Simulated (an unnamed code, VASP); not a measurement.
## AlIn3Sb2: VASP beside the unnamed code

```
Al In Sb
1.0
     5.93740    0.00000    0.00000
    -2.96870    5.14194    0.00000
     0.00000    0.00000    5.81444
Al In Sb
1 3 2
Direct
  0.00000 0.00000 0.50000
  0.50000 0.00000 0.00000
  0.00000 0.50000 0.00000
  0.50000 0.50000 0.00000
  0.33333 0.66667 0.50000
  0.66667 0.33333 0.50000
```

Alike in both runs: functional PBE; k mesh 3 × 3 × 4; occupations gaussian, width 0.1 eV; no spin polarisation.

The unnamed code relaxed the structure, and its values are those at the end. VASP's run is a single point on that final structure, the one shown.

```csv
,VASP,unnamed code
version,VASP 6.6.1,unnamed code
potentials or method,"VASP PAW PBE potentials, release 64 (Al, In_d, Sb)","scalar-relativistic, plane waves, PAW"
plane-wave cutoff (eV),520,420
valence electrons in the cell,52,72
```

```csv
,VASP,unnamed code,unnamed code less VASP
gap on the k mesh at the Fermi level (eV),none,none,-
pressure (GPa),-0.3,-0.2,+0.11
```

A gap of «none» marks a metal or a gap that the smearing closes. VASP's potentials hold 52 valence electrons a cell and the unnamed code's 72, so a difference there can come from the potentials and not from the codes.

The k mesh is coarse, so the values compare programs but aren't converged. Neither program's run includes spin-orbit coupling.

How long it took:

|  | VASP | unnamed code |
| --- | --- | --- |
| wall time | not given | 25 s |
| run on | 1 core | 1 thread |
| processor | Intel Xeon 8259CL | AMD EPYC 7R43 (Zen 3) |
| launch command | `mpirun -np 1 vasp_std > vasp.out` | `dft run input.yaml --threads 1 --pin off --max-ram 2560MiB --backend cpu --events-out ev --progress --plain --runs-dir out` |

Each run was timed once on a host shared with other jobs, which can slow it. The unnamed code's time covers its whole relaxation, of 5 steps. The unnamed code was a development build. These times show the scale of the cost.
